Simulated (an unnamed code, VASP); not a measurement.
# One calculation of CoSbH4, two programs

```xyz
6
Lattice="3.0539 0.0000 0.0000 -1.5269 2.6447 0.0000 0.0000 0.0000 7.1557" Properties=species:S:1:pos:R:3 pbc="T T T"
Co    0.0000    0.0000    3.5779
Sb    0.0000    0.0000    0.0000
H     0.0000    1.7632    3.5779
H     1.5269    0.8816    3.5779
H     0.0000    0.0000    1.9925
H     0.0000    0.0000    5.1632
```

Alike in both runs: task relaxation of cell and atoms; functional PBE; k mesh 12 × 12 × 4; occupations gaussian, width 0.1 eV; collinear spin.

|  | VASP | unnamed code |
| --- | --- | --- |
| version | VASP 6.6.1 | unnamed code |
| potentials or method | VASP PAW PBE potentials, release 64 (Co, Sb, H) | scalar-relativistic, plane waves, PAW |
| plane-wave cutoff (eV) | 600 | 420 |
| valence electrons in the cell | 18 | 36 |

|  | VASP | unnamed code | unnamed code less VASP |
| --- | --- | --- | --- |
| gap on the k mesh at the Fermi level, each at its own relaxed structure (eV) | none | none | - |
| net moment per atom (μB) | 0.00 | 0.01 | +0.003 |
| relaxed volume (Å³/atom) | 9.65 | 9.64 | -0.014 |
| relaxed length of the cell vector where the two differ most in proportion (Å) | 7.145 | 7.140 | -0.0052 |

A gap of «none» marks a metal or a gap that the smearing closes. VASP's potentials hold 18 valence electrons a cell and the unnamed code's 36, so a difference there can come from the potentials and not from the codes. The unnamed code's warnings: seeded moment not kept.

Neither program's run includes spin-orbit coupling.

Run times:

- unnamed code: 98 s of wall time on 1 thread of an Intel Xeon at 2.7 GHz, started by `dft run input.yaml --threads 1 --pin off --max-ram 2560MiB --backend cpu --events-out ev --progress --plain --runs-dir out`.

Each run was timed once on a host shared with other jobs, which can slow it. The unnamed code's time covers its whole relaxation, of 4 steps. The unnamed code was a development build.
